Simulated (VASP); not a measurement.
# WSe2 in VASP: single point with r2SCAN

Aim: the single point of WSe2 with r2SCAN.

Program: VASP 6.6.1. These are calculated values, not measurements. Logs are shortened: lines on timing, memory, paths and dates and some standing lists are left out, and cuts for length are marked.

**1. The cell of the first run**

The cell holds a slab with vacuum, 3 atoms: a = 3.215 Å, b = 3.290 Å, c = 31.238 Å, α = 90.00°, β = 90.00°, γ = 119.25°.

**2. Single point, r2SCAN (uniaxial x strain -3.0%)**

POSCAR reads:

```
WSe2
1.0
    3.2149895971      0.0000000000      0.0000000000
   -1.6074947985      2.8703738804      0.0000000000
    0.0000000000      0.0000000000     31.2377754424
W Se
1 2
Direct
    0.3345561012      0.6691122024      0.2881127056
    0.6660552827      0.3321105654      0.3418535140
    0.6660552827      0.3321105654      0.2343718972
```

INCAR.step1 reads:

```
ALGO = Normal
DIPOL = 0.5 0.5 0.288
EDIFF = 1E-4
ENCUT = 520
GGA = PE
IDIPOL = 3
ISMEAR = 0
LASPH = T
LCHARG = F
LDIPOL = T
LREAL = F
LWAVE = T
NBANDS = 20
NELM = 80
PREC = Accurate
SIGMA = 0.01
```

INCAR.step2 reads:

```
ALGO = Normal
DIPOL = 0.5 0.5 0.288
EDIFF = 1E-6
ENCUT = 520
IDIPOL = 3
ISIF = 2
ISMEAR = 0
ISTART = 1
LASPH = T
LCHARG = T
LDIPOL = T
LELF = T
LMIXTAU = T
LREAL = F
LVACPOTAV = T
LVHAR = T
LWAVE = F
METAGGA = R2SCAN
NBANDS = 20
NELM = 80
PREC = Accurate
SIGMA = 0.01
```

KPOINTS reads:

```
k-points
0
Gamma
  12 12 1
```

Potentials or basis: VASP PAW PBE potentials, release 64 (W_sv, Se).

Started as:

```
> cat potpaw_PBE.64/W_sv/POTCAR potpaw_PBE.64/Se/POTCAR > POTCAR
> cp INCAR.step1 INCAR
> mpirun -np 1 vasp_std > vasp.out
> cp INCAR.step2 INCAR
> mpirun -np 1 vasp_std > vasp.out
```

OUTCAR:

```text
EDIFF = 1E-6
   ENCUT = 520
   ISIF = 2
   ISMEAR = 0
   ISTART = 1
   LASPH = T
   LREAL = F
   METAGGA = R2SCAN
   NELM = 80
   PREC = Accurate

 ion  position               nearest neighbor table
   1  0.335  0.669  0.288-   2 2.52   3 2.52   2 2.52   3 2.52   2 2.54   3 2.54
   2  0.666  0.332  0.342-   1 2.52   1 2.52   1 2.54
   3  0.666  0.332  0.234-   1 2.52   1 2.52   1 2.54

  LATTYP: Found a base centered orthorhombic cell.
 ALAT       =     3.2149895971
 B/A-ratio  =     1.7856193892
 C/A-ratio  =     9.7162912970

  Lattice vectors:

 A1 = (   1.6074947985,  -2.8703738804,   0.0000000000)
 A2 = (   1.6074947986,   2.8703738804,   0.0000000000)
 A3 = (   0.0000000000,   0.0000000000,  31.2377754424)

Analysis of symmetry for initial positions (statically):
=====================================================================
 Subroutine PRICEL returns:
 Original cell was already a primitive cell.

 Routine SETGRP: Setting up the symmetry group for a
 base centered orthorhombic supercell.

 Subroutine GETGRP returns: Found  4 space group operations
 (whereof  2 operations were pure point group operations)
 out of a pool of  8 trial point group operations.

The static configuration has the point symmetry C_1h.
 The point group associated with its full space group is C_2v.

Analysis of symmetry for dynamics (positions and initial velocities):
=====================================================================
 Subroutine PRICEL returns:
 Original cell was already a primitive cell.

 Routine SETGRP: Setting up the symmetry group for a
 base centered orthorhombic supercell.

 Subroutine GETGRP returns: Found  4 space group operations
 (whereof  2 operations were pure point group operations)
 out of a pool of  8 trial point group operations.

The dynamic configuration has the point symmetry C_1h.
 The point group associated with its full space group is C_2v.

 Subroutine INISYM returns: Found  4 space group operations
 (whereof  2 operations are pure point group operations),
 and found     1 'primitive' translations

----------------------------------------------------------------------------------------

                                     Primitive cell

  volume of cell :     288.2691

  direct lattice vectors                    reciprocal lattice vectors
     3.214989597  0.000000000  0.000000000     0.311042997  0.174193335  0.000000000
    -1.607494799  2.870373880  0.000000000     0.000000000  0.348386671  0.000000000
     0.000000000  0.000000000 31.237775442     0.000000000  0.000000000  0.032012523
[... 84 lines left out ...]
   ENCUT  =  520.0 eV  38.22 Ry    6.18 a.u.   5.98  6.12 58.08*2*pi/ulx,y,z
   NELM   =     80;   NELMIN=  2; NELMDL=  0     # of ELM steps
   EDIFF  = 0.1E-05   stopping-criterion for ELM
   LREAL  =      F    real-space projection
   EDIFFG = 0.1E-04   stopping-criterion for IOM
   NSW    =      0    number of steps for IOM
   IBRION =     -1    ionic relax: 0-MD 1-quasi-New 2-CG
   NFREE  =      0    steps in history (QN), initial steepest desc. (CG)
   ISIF   =      2    stress and relaxation
   ISYM   =      2    0-nonsym 1-usesym 2-fastsym
   POTIM  = 0.5000    time-step for ionic-motion
   TEBEG  =    0.0;   TEEND  =   0.0 temperature during run
   PSTRESS=    0.0 pullay stress
   NELECT =      26.0000    total number of electrons
   NUPDOWN=      -1.0000    fix difference up-down
   EMIN   =  10.00;   EMAX   =-10.00  energy-range for DOS
   EFERMI =   0.00;   METHOD = LEGACY
   ISMEAR =     0;   SIGMA  =   0.01  broadening in eV -4-tet -1-fermi 0-gaus
   EFERMI_NEDOS =   21; number of points for ismear=-14 and -15
   IALGO  =     38    algorithm
   IMIX   =      4    mixing-type and parameters
     AMIX     =   0.40;   BMIX     =  1.00
     AMIX_MAG =   1.60;   BMIX_MAG =  1.00
  volume/ion in A,a.u.               =      96.09       648.45
  Fermi-wavevector in a.u.,A,eV,Ry     =   0.734176  1.387391  7.333727  0.539014
  Thomas-Fermi vector in A             =   1.827064
   LORBIT       =      0    0 simple, 1 ext, 2 COOP (PROOUT), +10 PAW based schemes
   METAGGA = R2SCAN    functional components
   LHFCALC =     F    Hartree Fock is set to
   AEXX    =    0.0000 exact exchange contribution
   IVDW    =     0    specifies the selected vdW correction
   LEPSILON=     F    determine dielectric tensor
   LRPA    =     F    only Hartree local field effects (RPA)
 non-spin polarized calculation
 Gauss-broadening in eV      SIGMA  =   0.01
  energy-cutoff  :      520.00
  volume of cell :      288.27
 maximum number of plane-waves:      7830
   NGX = 11   NGY = 13   NGZ =117

 number of electron      26.0000000 magnetization

 dipolmoment           0.000000      0.000000      0.000008 electrons x Angstroem

 Free energy of the ion-electron system (eV)
  ---------------------------------------------------
  ext. energy  EPLUGINS =         0.00000000
  ---------------------------------------------------
  free energy    TOTEN  =       -81.71090976 eV

  energy without entropy =      -81.71090976  energy(sigma->0) =      -81.71090976

 E-fermi :  -2.6956     XC(G=0):  -2.6530

 val. band max:       -2.9306151406   @ k =   0.3333   0.3333   0.0000
 cond. band min:      -1.1394450814   @ k =  -0.3333   0.1667   0.0000
 fundamental gap:      1.7911700592
 Fermi energy:        -2.6956295274

 k-point     1 :       0.0000    0.0000    0.0000
  band No.  band energies     occupation
      1     -78.8835      2.00000
      2     -42.4997      2.00000
      3     -42.3718      2.00000
      4     -42.3143      2.00000
      5     -18.4863      2.00000
      6     -17.1412      2.00000
[... 541 lines left out ...]
     19       5.5192      0.00000
     20       6.0687      0.00000

 [... further k-points ...]
[... 5 lines left out ...]
  --------------------------------------------------------------------------------------
  -------------------------------------------------------------------------------------
  Total        2.6539212      0.5659681      0.1455146      0.0000000      0.0000000      0.0000000
  in kB       14.7502871      3.1456064      0.8087587      0.0000000      0.0000000      0.0000000
  external PRESSURE =       6.2348840 kB  Pullay stress =       0.0000000 kB

 VOLUME and BASIS-vectors are now :
 -----------------------------------------------------------------------------
  energy-cutoff  :      520.00
  volume of cell :      288.27
      direct lattice vectors                 reciprocal lattice vectors
     3.214989597  0.000000000  0.000000000     0.311042997  0.174193335  0.000000000
    -1.607494799  2.870373880  0.000000000     0.000000000  0.348386671  0.000000000
     0.000000000  0.000000000 31.237775442     0.000000000  0.000000000  0.032012523

 POSITION                                       TOTAL-FORCE (eV/Angst)
 -----------------------------------------------------------------------------------
      0.00000      1.92060      9.00000         0.000000      0.001695      0.000000
      1.60749      0.95328     10.67874        -0.000000     -0.000848      0.048335
      1.60749      0.95328      7.32126        -0.000000     -0.000848     -0.048335
 -----------------------------------------------------------------------------------
    total drift:                                0.000000      0.000151      0.000102

  FREE ENERGIE OF THE ION-ELECTRON SYSTEM (eV)
  ---------------------------------------------------
  free  energy   TOTEN  =       -81.7109097600 eV

  energy  without entropy=      -81.7109097600  energy(sigma->0) =      -81.71090976

 vacuum level on the upper side and lower side of the slab         2.324         2.324
```

OUTCAR.step1:

```text
EDIFF = 1E-4
   ENCUT = 520
   GGA = PE
   ISMEAR = 0
   LASPH = T
   LREAL = F
   NELM = 80
[... 785 lines left out ...]
      1.60749      0.95328     10.67874        -0.000000     -0.015947      0.406812
      1.60749      0.95328      7.32126        -0.000000     -0.015947     -0.406812
 -----------------------------------------------------------------------------------
    total drift:                                0.000000     -0.000243     -0.002145

  FREE ENERGIE OF THE ION-ELECTRON SYSTEM (eV)
  ---------------------------------------------------
  free  energy   TOTEN  =       -21.5719177303 eV

  energy  without entropy=      -21.5719177303  energy(sigma->0) =      -21.57191773

 vacuum level on the upper side and lower side of the slab         1.814         1.868
```

Wall time 10 min (1 thread of Intel Xeon Platinum 8259CL at 2.50GHz (Skylake/Cascade Lake), shared host); peak memory 0.55 GiB.

What came out:

```
Free energy            : -81.7109 eV
Largest force          : 0.048 eV/Å
Band gap on the k mesh : 1.79 eV, indirect (least direct gap 1.84 eV)
```

Forces in eV/Å, atoms in the order of the input:
```
W    0.000  0.002  0.000
Se   0.000 -0.001  0.048
Se   0.000 -0.001 -0.048
```

Levels at points of the mesh, in eV from the valence-band top:
```
           k point  band 9  band 10  band 11  band 12  band 13  band 14  band 15  band 16  band 17  band 18
(0.00, 0.00, 0.00)   -2.44    -2.26    -1.38    -1.12    -0.45     3.12     3.19     3.32     3.53     4.96
(0.50, 0.00, 0.00)   -4.43    -3.28    -2.33    -1.09    -1.03     2.65     3.08     4.05     4.65     4.99
(0.00, 0.50, 0.00)   -4.48    -2.91    -2.47    -1.21    -0.71     2.67     3.00     4.16     4.81     4.82
```

Caveat: the cell differs from its parent crystal (uniaxial x strain -3.0%); the PAW data sets were made with another functional, which shifts forces and pressure a little; spin-orbit coupling is left out, which moves the levels of the heavy elements.
